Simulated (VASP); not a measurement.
# Al3Cu (P4mm) in VASP: further runs, part 2 of 2

VASP 6.6.1.

**3. Single point, r2SCAN (atom 4 (Cu) moved +0.067 Å along Cartesian [0 0 1])**

Input file POSCAR:

```
Al3Cu
1.0
    3.8891206689      0.0000000000      0.0000000000
    0.0000000000      3.8891206689      0.0000000000
    0.0000000000      0.0000000000      3.8891206689
Al Cu
3 1
Direct
    0.0000000000      0.5000000000      0.5000000000
    0.5000000000      0.0000000000      0.5000000000
    0.5000000000      0.5000000000      0.0000000000
    0.0000000000      0.0000000000      0.0171504064
```

Input file INCAR.step1:

```
SYSTEM = Al3Cu
  PREC = Accurate
  ENCUT = 520
  ISMEAR = 0
  SIGMA = 0.15
  LREAL = .FALSE.
  LASPH = .TRUE.
  NELM = 100
  NBANDS = 18
  GGA = PE
  ALGO = Normal
  EDIFF = 1E-4
  LWAVE = .TRUE.
  LCHARG = .FALSE.
```

Input file INCAR.step2:

```
SYSTEM = Al3Cu
  PREC = Accurate
  ENCUT = 520
  EDIFF = 1E-6
  ISMEAR = 0
  SIGMA = 0.15
  LREAL = .FALSE.
  LASPH = .TRUE.
  NELM = 100
  ALGO = Normal
  ISIF = 2
  LWAVE = .FALSE.
  LCHARG = .TRUE.
  METAGGA = R2SCAN
  LMIXTAU = .TRUE.
  LELF = .TRUE.
  LVHAR = .TRUE.
  NBANDS = 18
  ISTART = 1
```

Input file KPOINTS:

```
regular mesh
0
G
  12 12 12
  0 0 0
```

Potentials or basis: VASP PAW PBE potentials, release 64 (Al, Cu).

The run is started by

```console
> cat potpaw_PBE.64/Al/POTCAR potpaw_PBE.64/Cu/POTCAR > POTCAR
> cp INCAR.step1 INCAR
> mpirun -np 1 vasp_std > vasp.out
> cp INCAR.step2 INCAR
> mpirun -np 1 vasp_std > vasp.out
```

OUTCAR:

```text
SYSTEM = Al3Cu
   PREC = Accurate
   ENCUT = 520
   EDIFF = 1E-6
   ISMEAR = 0
   LREAL = .FALSE.
   LASPH = .TRUE.
   NELM = 100
   ISIF = 2
   METAGGA = R2SCAN
   ISTART = 1

 ion  position               nearest neighbor table
   1  0.000  0.500  0.500-   4 2.70   4 2.70   2 2.75   3 2.75   2 2.75   3 2.75   2 2.75   3 2.75
                             3 2.75   2 2.75   4 2.80   4 2.80
   2  0.500  0.000  0.500-   4 2.70   4 2.70   1 2.75   3 2.75   1 2.75   3 2.75   3 2.75   1 2.75
                             3 2.75   1 2.75   4 2.80   4 2.80
   3  0.500  0.500  0.000-   1 2.75   2 2.75   1 2.75   2 2.75   2 2.75   2 2.75   1 2.75   1 2.75
                             4 2.75   4 2.75   4 2.75   4 2.75
   4  0.000  0.000  0.017-   1 2.70   2 2.70   1 2.70   2 2.70   3 2.75   3 2.75   3 2.75   3 2.75
                             1 2.80   2 2.80   2 2.80   1 2.80

  LATTYP: Found a simple cubic cell.
 ALAT       =     3.8891206689

  Lattice vectors:

 A1 = (   3.8891206689,   0.0000000000,   0.0000000000)
 A2 = (   0.0000000000,   3.8891206689,   0.0000000000)
 A3 = (   0.0000000000,   0.0000000000,   3.8891206689)

[... 179 lines left out ...]
 E-fermi :   8.4917     XC(G=0): -11.6570

 val. band max:        8.4914499314   @ k =   0.0833   0.0833   0.0000
 cond. band min:       8.4940223026   @ k =   0.5000   0.5000   0.2500
 fundamental gap:      0.0025723711
 Fermi energy:         8.4916788114

 k-point     1 :       0.0000    0.0000    0.0000
  band No.  band energies     occupation
      1      -3.4735      2.00000
      2       3.9447      2.00000
      3       3.9458      2.00000
      4       4.7034      2.00000
      5       4.7034      2.00000
      6       4.7077      2.00000
[... 481 lines left out ...]
      5       4.3559      2.00000
      6       4.7110      2.00000
[... 10 lines left out ...]
     17      15.2931      0.00000
     18      16.7538      0.00000

 [... further k-points ...]

------------------------ aborting loop because EDIFF is reached ----------------------------------------

  FORCE on cell =-STRESS in cart. coord.  units (eV):
  Direction    XX          YY          ZZ          XY          YZ          ZX
  --------------------------------------------------------------------------------------
  -------------------------------------------------------------------------------------
  Total       -0.0384410     -0.0384410     -0.0191794      0.0000000     -0.0000000      0.0000000
  in kB       -1.0470105     -1.0470105     -0.5223846      0.0000000     -0.0000000      0.0000000
  external PRESSURE =      -0.8721352 kB  Pullay stress =       0.0000000 kB

 VOLUME and BASIS-vectors are now :
 -----------------------------------------------------------------------------
  energy-cutoff  :      520.00
  volume of cell :       58.82
      direct lattice vectors                 reciprocal lattice vectors
     3.889120669  0.000000000  0.000000000     0.257127532  0.000000000  0.000000000
     0.000000000  3.889120669  0.000000000     0.000000000  0.257127532  0.000000000
     0.000000000  0.000000000  3.889120669     0.000000000  0.000000000  0.257127532

 POSITION                                       TOTAL-FORCE (eV/Angst)
 -----------------------------------------------------------------------------------
      0.00000      1.94456      1.94456        -0.000000      0.000000      0.079014
      1.94456      0.00000      1.94456         0.000000      0.000000      0.079014
      1.94456      1.94456      0.00000         0.000000     -0.000000     -0.014420
      0.00000      0.00000      0.06670         0.000000      0.000000     -0.143608
 -----------------------------------------------------------------------------------
    total drift:                                0.000000     -0.000000      0.000997

  FREE ENERGIE OF THE ION-ELECTRON SYSTEM (eV)
  ---------------------------------------------------
  free  energy   TOTEN  =       -31.1659641819 eV

  energy  without entropy=      -31.1534107655  energy(sigma->0) =      -31.15968747
```

OSZICAR.step1:

```text
N       E                     dE             d eps       ncg     rms          rms(c)
DAV:   1     0.751130972112E+02    0.75113E+02   -0.83311E+03  7092   0.116E+03
DAV:   2    -0.133757130295E+02   -0.88489E+02   -0.82221E+02  7224   0.215E+02
DAV:   3    -0.176851380564E+02   -0.43094E+01   -0.41396E+01  9628   0.528E+01
DAV:   4    -0.177898053865E+02   -0.10467E+00   -0.10419E+00 10040   0.670E+00
DAV:   5    -0.177923634841E+02   -0.25581E-02   -0.25578E-02  9982   0.106E+00    0.173E+01
DAV:   6    -0.234417052043E+02   -0.56493E+01   -0.84641E+01  7782   0.259E+02    0.158E+01
DAV:   7    -0.158304104449E+02    0.76113E+01   -0.18748E+01  9120   0.807E+01    0.541E+00
DAV:   8    -0.151056728166E+02    0.72474E+00   -0.24659E+00  9462   0.503E+01    0.815E-01
DAV:   9    -0.151087221202E+02   -0.30493E-02   -0.20646E-01 10612   0.435E+00    0.406E-01
DAV:  10    -0.151119434045E+02   -0.32213E-02   -0.21082E-02  8632   0.460E+00    0.499E-01
DAV:  11    -0.151085081219E+02    0.34353E-02   -0.48572E-03  9108   0.234E+00    0.209E-01
DAV:  12    -0.151080512087E+02    0.45691E-03   -0.17891E-03 10582   0.125E+00    0.136E-02
DAV:  13    -0.151080628666E+02   -0.11658E-04   -0.11514E-04  4266   0.144E-01
   1 F= -.15108063E+02 E0= -.15101557E+02  d E =-.130119E-01
```

It took 9.3 min on 1 thread of Intel Xeon Platinum 8488C (Sapphire Rapids), shared host; peak memory 0.32 GiB.

Results:

- Free energy: -31.1660 eV
- Pressure: -0.1 GPa
- Largest force: 0.144 eV/Å
- Band gap on the k mesh: zero (bands 10 and 11 overlap by 4.18 eV)

Forces on the atoms (eV/Å):
```
Al   0.000  0.000  0.079
Al   0.000  0.000  0.079
Al   0.000  0.000 -0.014
Cu   0.000  0.000 -0.144
```

Caveat: the cell differs from its parent crystal (atom 4 (Cu) moved +0.067 Å along Cartesian [0 0 1]); the PAW data sets were made with another functional, which shifts forces and pressure a little.

**4. Single point, r2SCAN (atom 4 (Cu) moved -0.033 Å along Cartesian [0 0 1])**

Changes to POSCAR since step 3:

```diff
@@ -11,2 +11,2 @@
     0.5000000000      0.5000000000      0.0000000000
-    0.0000000000      0.0000000000      0.0171504064
+    0.0000000000      0.0000000000     -0.0085623468
```

Input file INCAR.step1:

```
PREC     = Accurate       # precision mode
ENCUT    = 520            # plane-wave cutoff, eV
ISMEAR   = 0              # smearing method
SIGMA    = 0.15           # smearing width, eV
LREAL    = False          # projectors in reciprocal space
LASPH    = True           # aspherical terms in the spheres
NELM     = 60             # most SCF steps
NBANDS   = 18             # bands
GGA      = PE             # functional
ALGO     = Normal         # electronic algorithm
EDIFF    = 1E-4           # SCF threshold, eV
LWAVE    = True           # write WAVECAR
LCHARG   = False          # write CHGCAR
```

Input file INCAR.step2:

```
PREC     = Accurate       # precision mode
ENCUT    = 520            # plane-wave cutoff, eV
EDIFF    = 1E-6           # SCF threshold, eV
ISMEAR   = 0              # smearing method
SIGMA    = 0.15           # smearing width, eV
LREAL    = False          # projectors in reciprocal space
LASPH    = True           # aspherical terms in the spheres
NELM     = 60             # most SCF steps
ALGO     = Normal         # electronic algorithm
ISIF     = 2              # what is computed and relaxed
LWAVE    = False          # write WAVECAR
LCHARG   = True           # write CHGCAR
METAGGA  = R2SCAN         # meta-GGA
LMIXTAU  = True         
LELF     = True           # ELF
LVHAR    = True         
NBANDS   = 18             # bands
ISTART   = 1
```

Input file KPOINTS:

```
Automatic mesh
0
Gamma
  12 12 12
```

The run is started by

```console
> cat potpaw_PBE.64/Al/POTCAR potpaw_PBE.64/Cu/POTCAR > POTCAR
> cp INCAR.step1 INCAR
> mpirun -np 1 vasp_std > vasp.out
> cp INCAR.step2 INCAR
> mpirun -np 1 vasp_std > vasp.out
```

Wall time 8.6 min (1 thread of Intel Xeon Platinum 8488C (Sapphire Rapids), shared host); peak memory 0.32 GiB.

Results (log left out):

```
Free energy            : -31.1699 eV
Pressure               : -0.2 GPa
Largest force          : 0.072 eV/Å
Band gap on the k mesh : zero (bands 10 and 11 overlap by 4.19 eV)
```

Forces in eV/Å, atoms in the order of the input:
```
Al   0.000  0.000 -0.040
Al   0.000  0.000 -0.040
Al   0.000  0.000  0.007
Cu   0.000  0.000  0.072
```

Levels at points of the mesh, in eV from the Fermi level:
```tsv
k point	band 6	band 7	band 8	band 9	band 10	band 11	band 12	band 13	band 14	band 15
(0.00, 0.00, 0.00)	-3.78	-2.63	-2.63	-2.63	-0.65	0.64	0.64	6.97	6.97	6.98
(0.50, 0.00, 0.00)	-3.74	-3.56	0.21	0.21	0.30	0.31	0.64	2.38	2.49	3.86
(0.00, 0.00, 0.50)	-3.74	-3.56	0.20	0.20	0.32	0.32	0.63	2.38	2.49	3.86
(0.50, 0.50, 0.00)	-4.03	-3.56	-3.48	-3.24	1.38	3.12	3.12	3.47	4.11	4.11
(0.00, 0.50, 0.50)	-4.03	-3.56	-3.47	-3.24	1.38	3.11	3.13	3.48	4.10	4.10
(0.50, 0.50, 0.50)	-4.36	-4.36	-3.55	-3.55	-2.54	-1.93	-1.93	-1.93	12.93	12.93
```

Caveat: the cell differs from its parent crystal (atom 4 (Cu) moved -0.033 Å along Cartesian [0 0 1]); the PAW data sets were made with another functional, which shifts forces and pressure a little.

**5. Summary**

```tsv
cell	gap on the mesh (eV)	pressure (GPa)	largest force (eV/Å)
as given, atomic positions A	none	0.1	0.22
as given, atomic positions B	none	-0.1	0.14
as given, atomic positions C	none	-0.2	0.07
```

Alike in all rows: task single point; level r2SCAN; potentials or basis VASP PAW PBE potentials, release 64 (Al, Cu); no spin polarisation; k mesh 12 × 12 × 12; cutoff (eV) 520; smearing gaussian 0.15 eV.

Caveats: the PAW data sets were made with another functional, which shifts forces and pressure a little.

Absolute energies hang on the potentials; compare differences alone.
